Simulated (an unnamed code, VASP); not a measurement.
# HfSiO4: VASP beside the unnamed code

The input INCAR:

```
SYSTEM = HfSiO4
PREC     = Accurate       ! precision mode
ENCUT    = 600            ! plane-wave cutoff, eV
EDIFF    = 1E-7           ! SCF threshold, eV
ISMEAR   = 0              ! smearing method
SIGMA    = 0.02           ! smearing width, eV
LREAL    = .FALSE.        ! projectors in reciprocal space
LASPH    = .TRUE.         ! aspherical terms in the spheres
NELM     = 80             ! most SCF steps
ALGO     = Normal         ! electronic algorithm
ISIF     = 3              ! what is computed and relaxed
LWAVE    = .FALSE.        ! write WAVECAR
LCHARG   = .FALSE.        ! write CHGCAR
GGA      = PE             ! functional
IBRION   = 2              ! ionic algorithm
NSW      = 100            ! ionic steps
EDIFFG   = -0.005         ! ionic threshold
```

KPOINTS

```
regular mesh
0
G
  6 6 6
  0 0 0
```

File POSCAR:

```
HfSiO4
1.0
   -3.3197545263      3.3197545263      3.0062646184
    3.3197545263     -3.3197545263      3.0062646184
    3.3197545263      3.3197545263     -3.0062646184
Hf Si O
2 2 8
Direct
    0.0000000000      0.0000000000      0.0000000000
    0.7500000000      0.2500000000      0.5000000000
    0.2500000000      0.7500000000      0.5000000000
    0.5000000000      0.5000000000      0.0000000000
    0.1347960297      0.3193123530      0.8154836766
    0.0693123530      0.7538286764      0.6845163234
    0.0693123530      0.3847960297      0.3154836766
    0.5038286764      0.3193123530      0.1845163234
    0.6806876470      0.4961713236      0.8154836766
    0.6152039703      0.9306876470      0.6845163234
    0.2461713236      0.9306876470      0.3154836766
    0.6806876470      0.8652039703      0.1845163234
```

Input for the unnamed code:

```yaml
crystal:
  lattice:
    - [-3.3197545263, 3.3197545263, 3.0062646184]
    - [3.3197545263, -3.3197545263, 3.0062646184]
    - [3.3197545263, 3.3197545263, -3.0062646184]
  atoms:
    - { symbol: Hf, position: [0.0, 0.0, 0.0] }
    - { symbol: Hf, position: [0.75, 0.25, 0.5] }
    - { symbol: Si, position: [0.25, 0.75, 0.5] }
    - { symbol: Si, position: [0.5, 0.5, 0.0] }
    - { symbol: O, position: [0.1347960297, 0.319312353, 0.8154836766] }
    - { symbol: O, position: [0.069312353, 0.7538286764, 0.6845163234] }
    - { symbol: O, position: [0.069312353, 0.3847960297, 0.3154836766] }
    - { symbol: O, position: [0.5038286764, 0.319312353, 0.1845163234] }
    - { symbol: O, position: [0.680687647, 0.4961713236, 0.8154836766] }
    - { symbol: O, position: [0.6152039703, 0.930687647, 0.6845163234] }
    - { symbol: O, position: [0.2461713236, 0.930687647, 0.3154836766] }
    - { symbol: O, position: [0.680687647, 0.8652039703, 0.1845163234] }
basis:
  ecutwfc: 420
kpoints:
  mp_grid: { grid: [6, 6, 6] }
hamiltonian:
  xc: pbe
scf:
  occupations: { method: gaussian, width: 0.02 }
output:
  forces: true
  stress: true
  eigenvalues: true
relax:
  adjacent_minimum: "off"
  f_tol: 0.005
  max_steps: 80
  cell: { stress_tol: 0.05 }
```

Alike in both runs: task relaxation of cell and atoms; functional PBE; k mesh 6 × 6 × 6; occupations gaussian, width 0.02 eV; no spin polarisation.

|  | VASP | unnamed code |
| --- | --- | --- |
| version | VASP 6.6.1 | unnamed code |
| potentials or method | VASP PAW PBE potentials, release 64 (Hf_pv, Si, O) | scalar-relativistic, plane waves, PAW |
| plane-wave cutoff (eV) | 600 | 420 |
| valence electrons in the cell | 76 | 108 |

The unnamed code gave:

```
gap on the k mesh at the Fermi level, each at its own relaxed structure (eV)  : 5.33
relaxed volume (Å³/atom)                                                      : 11.07
relaxed length of the cell vector where the two differ most in proportion (Å) : 5.579
```

Q: Estimate VASP's values.

A: gap on the k mesh at the Fermi level, each at its own relaxed structure (eV): 5.34; relaxed volume (Å³/atom): 10.96; relaxed length of the cell vector where the two differ most in proportion (Å): 5.560.

VASP's potentials hold 76 valence electrons a cell and the unnamed code's 108, so a difference there can come from the potentials and not from the codes.

Neither program's run includes spin-orbit coupling.

Time and hardware:

- unnamed code: 10 s of wall time on 8 threads of an Arm Neoverse V2, started by `dft run input.yaml --threads 8 --pin off --max-ram 16384MiB --backend cpu --events-out ev --progress --plain --runs-dir out`.

Each time is that of a single run on a shared host, so it is rough. The unnamed code's time covers its whole relaxation, of 5 steps. The unnamed code was a development build. These times show the scale of the cost.
